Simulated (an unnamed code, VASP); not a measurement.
## Rb2AgS2 in VASP and in the unnamed code

```xyz
5
Lattice="-2.6473 2.6473 6.1137 2.6473 -2.6473 6.1137 2.6473 2.6473 -6.1137" Properties=species:S:1:pos:R:3 pbc="T T T"
Rb    0.0000    2.6473    3.0569
Rb    2.6473    0.0000    3.0569
Ag    0.0000    0.0000    6.1137
S     0.0000    2.6473    0.0000
S     2.6473    0.0000    0.0000
```

Alike in both runs: functional PBE; k mesh 10 × 10 × 10; occupations gaussian, width 0.1 eV; no spin polarisation.

The unnamed code relaxed the structure, and its values are those at the end. VASP's run is a single point on that final structure, the one shown.

|  | VASP | unnamed code |
| --- | --- | --- |
| version | VASP 6.6.1 | unnamed code |
| potentials or method | VASP PAW PBE potentials, release 64 (Rb_sv, Ag, S) | scalar-relativistic, plane waves, PAW |
| plane-wave cutoff (eV) | 520 | 420 |
| valence electrons in the cell | 41 | 49 |

```csv
,VASP,unnamed code,unnamed code less VASP
gap on the k mesh at the Fermi level (eV),none,none,-
pressure (GPa),0.0,0.0,-0.01
```

A gap of «none» marks a metal or a gap that the smearing closes. VASP's potentials hold 41 valence electrons a cell and the unnamed code's 49, so a difference there can come from the potentials and not from the codes.

Run times:

|  | VASP | unnamed code |
| --- | --- | --- |
| wall time | not given | 216 s |
| run on | 1 core | 1 thread |
| processor | Intel Xeon Platinum 8488C (Sapphire Rapids) | Intel Xeon at 2.5 GHz (Skylake/Cascade Lake) |
| launch command | `mpirun -np 1 vasp_std > vasp.out` | `dft run input.yaml --threads 1 --pin off --max-ram 2560MiB --backend cpu --events-out ev --progress --plain --runs-dir out` |

Each time is that of a single run on a shared host, so it is rough. The unnamed code's time covers its whole relaxation, of 3 steps. The unnamed code was a development build.
